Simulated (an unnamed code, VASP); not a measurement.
One calculation of In, two programs

```
In
1.0
     3.56475    0.00000    0.00000
    -1.78237    3.08716    0.00000
     0.00000    0.00000   11.57859
In
4
Direct
  0.00000 0.00000 0.00000
  0.00000 0.00000 0.50000
  0.33333 0.66667 0.25000
  0.66667 0.33333 0.75000
```

Alike in both runs: task single point; functional revPBE; k mesh 12 × 12 × 4; occupations fermi-dirac, width 0.1 eV; no spin polarisation.

|  | VASP | unnamed code |
| --- | --- | --- |
| version | VASP 6.6.1 | unnamed code |
| potentials or method | VASP PAW PBE potentials, release 64 (In_d) | plane waves (420 eV) with PAW, scalar-relativistic |
| plane-wave cutoff (eV) | 520 | 420 |
| valence electrons in the cell | 52 | 52 |

|  | VASP | unnamed code | unnamed code less VASP |
| --- | --- | --- | --- |
| pressure (GPa) | -2.6 | -2.6 | +0.03 |

VASP's potentials were made for PBE, not for revPBE. With one functional, cell and mesh, what is left measures potentials, basis and numerics.

Time and hardware:

- unnamed code: 6.7 s of wall time on 2 threads of an Arm Neoverse V2.

Each time is that of a single run on a host shared with other jobs, which can slow it. A time includes anything else that the run computed. The unnamed code was a development build. These times show the scale of the cost.
